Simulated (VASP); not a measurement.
Wanted: the native input for a VASP 6.6.1 run.

| Item | Value |
| --- | --- |
| Task | single point |
| Functional | PBE |
| Dispersion | D3(BJ) |
| Potentials or basis | VASP PAW PBE potentials, release 64 (Si, C) |
| Cutoff | 600 eV |
| k mesh | 12 × 12 × 2 |
| Occupations | gaussian, width 0.02 eV |
| Spin | no spin polarisation |
| Dipole correction | no |
| Further INCAR settings | ALGO = Normal; EDIFF = 1e-06; NBANDS = 36 |

The structure of SiC lies in POSCAR:

```
SiC
1.0
    3.0731298471      0.0000000000      0.0000000000
   -1.5365649235      2.6614085167      0.0000000000
    0.0000000000      0.0000000000     15.0787140651
Si C
6 6
Direct
    0.0000000000      0.0000000000      0.1250286813
    0.0000000000      0.0000000000      0.6250286813
    0.3333333333      0.6666666667      0.2918192884
    0.6666666667      0.3333333333      0.7918192884
    0.3333333333      0.6666666667      0.9583136193
    0.6666666667      0.3333333333      0.4583136193
    0.0000000000      0.0000000000     -0.0003071497
    0.0000000000      0.0000000000      0.4996928503
    0.3333333333      0.6666666667      0.1668273365
    0.6666666667      0.3333333333      0.6668273365
    0.3333333333      0.6666666667      0.8333182242
    0.6666666667      0.3333333333      0.3333182242
```

One way to write it, as run:

INCAR

```
PREC = Accurate
ENCUT = 600
EDIFF = 1E-6
ISMEAR = 0
SIGMA = 0.02
LREAL = False
LASPH = True
NELM = 120
ALGO = Normal
ISIF = 2
LWAVE = False
LCHARG = True
GGA = PE
IVDW = 12
LELF = True
LVHAR = True
NBANDS = 36
GGA_COMPAT = False
```

KPOINTS

```
regular mesh
0
Gamma
  12 12 2
```

Potentials or basis: VASP PAW PBE potentials, release 64 (Si, C).

Run with:

```sh
$ cat potpaw_PBE.64/Si/POTCAR potpaw_PBE.64/C/POTCAR > POTCAR
$ mpirun -np 1 vasp_std > vasp.out
```

It gave:

```
Pressure                   : -0.2 GPa
Band gap on the k mesh     : 2.02 eV (least direct gap 3.12 eV)
Dispersion energy per atom : -0.303 eV
```

It took 3.5 min on 1 thread of Oxide Virtual Turin-like Processor, on a shared host, peak memory 0.34 GiB.
